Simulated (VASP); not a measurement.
Here is a VASP 6.6.1 calculation.

Contents of INCAR:

```
SYSTEM = KI
PREC = Accurate
ENCUT = 520
EDIFF = 1E-7
ISMEAR = 0
SIGMA = 0.01
LREAL = .FALSE.
LASPH = .TRUE.
NELM = 60
ALGO = Normal
ISIF = 2
LWAVE = .FALSE.
LCHARG = .FALSE.
GGA = PS
NBANDS = 15
```

File KPOINTS:

```
regular mesh
0
G
  6 6 6
  0 0 0
```

File POSCAR:

```
KI
1.0
    0.0000000000      3.1874369632      3.1874369632
    3.1874369632      0.0000000000      3.1874369632
    3.1874369632      3.1874369632      0.0000000000
K I
1 1
Direct
    0.0000000000      0.0000000000      0.0000000000
    0.5000000000      0.5000000000      0.5000000000
```

Potentials or basis: VASP PAW PBE potentials, release 64 (K_sv, I).

The run is started by

```bash
$ cat potpaw_PBE.64/K_sv/POTCAR potpaw_PBE.64/I/POTCAR > POTCAR
$ mpirun -np 1 vasp_std > vasp.out
```

(1) What does it give for the band gap on the k mesh?

(2) Estimate the pressure.

Results:

(1) 4.03 eV (least direct gap 4.60 eV).

(2) 7.1 GPa.

Caveat: the cell stands under pressure; the PAW data sets were made with another functional, which shifts forces and pressure a little; spin-orbit coupling is left out, which moves the levels of the heavy elements.

Timing: the PBEsol single point behind this (2 atoms in its input) took 21 s (wall time) on one MPI rank of AMD EPYC 7R13 (Zen 3). The host was shared, so the time is rough.
